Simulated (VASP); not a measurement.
Here is a VASP 6.6.1 calculation.

The input INCAR:

```
SYSTEM = Cd
PREC     = Accurate       ! precision mode
ENCUT    = 500            ! plane-wave cutoff, eV
EDIFF    = 1E-7           ! SCF threshold, eV
ISMEAR   = 0              ! smearing method
SIGMA    = 0.05           ! smearing width, eV
LREAL    = .FALSE.        ! projectors in reciprocal space
LASPH    = .TRUE.         ! aspherical terms in the spheres
NELM     = 120            ! most SCF steps
ALGO     = Normal         ! electronic algorithm
ISIF     = 3              ! what is computed and relaxed
LWAVE    = .FALSE.        ! write WAVECAR
LCHARG   = .FALSE.        ! write CHGCAR
GGA      = PS             ! functional
IBRION   = 2              ! ionic algorithm
NSW      = 80             ! ionic steps
EDIFFG   = -0.01          ! ionic threshold
GGA_COMPAT= .FALSE.      
NELMIN   = 4
```

The input KPOINTS:

```
Automatic mesh
0
G
  14 14 6
  0 0 0
```

The input POSCAR:

```
Cd
1.0
    2.9800000000      0.0000000000      0.0000000000
   -1.4900000000      2.5807557033      0.0000000000
    0.0000000000      0.0000000000      5.6202800000
Cd
2
Direct
    0.3333333333      0.6666666667      0.7500000000
    0.6666666667      0.3333333333      0.2500000000
```

Potentials or basis: VASP PAW PBE potentials, release 64 (Cd).

Launch:

```bash
$ cat potpaw_PBE.64/Cd/POTCAR > POTCAR
$ mpirun -np 1 vasp_std > vasp.out
```

**Question.** What does it give for the relaxed cell?

**Answer.** a = 2.936 Å, b = 2.936 Å, c = 5.742 Å, α = 90.00°, β = 90.00°, γ = 120.00°.

**Question.** Estimate the band gap on the k mesh.

**Answer.** Zero (bands 12 and 13 overlap by 4.76 eV).

**Question.** What does it give for the relaxed volume?

**Answer.** 21.43 Å³/atom.

Step by step:
```tsv
step	energy change (eV)	largest force (eV/Å)	pressure (GPa)	volume (Å³)
1	0.0000	0.0000	-1.18	43.22
2	-0.0035	0.0000	0.30	42.24
3	-0.0036	0.0000	0.07	42.37
4	-0.0036	0.0000	0.11	42.36
5	-0.0039	0.0000	0.14	42.38
6	-0.0050	0.0000	0.23	42.46
7	-0.0060	0.0000	0.40	42.61
8	-0.0060	0.0000	0.36	42.57
9	-0.0061	0.0000	0.37	42.59
10	-0.0063	0.0000	0.19	42.76
11	-0.0063	0.0000	0.10	42.83
12	-0.0063	0.0000	0.10	42.82
13	-0.0063	0.0000	0.16	42.79
14	-0.0063	0.0000	0.11	42.82
15	-0.0064	0.0000	0.06	42.84
16	-0.0064	0.0000	0.00	42.86
```

Caveat: the PAW data sets were made with another functional, which shifts forces and pressure a little.

Time and hardware: the PBEsol cell relaxation behind this (2 atoms in its input) took 4.2 min on one MPI rank of Intel Xeon (Emerald Rapids). The host was shared with other jobs.
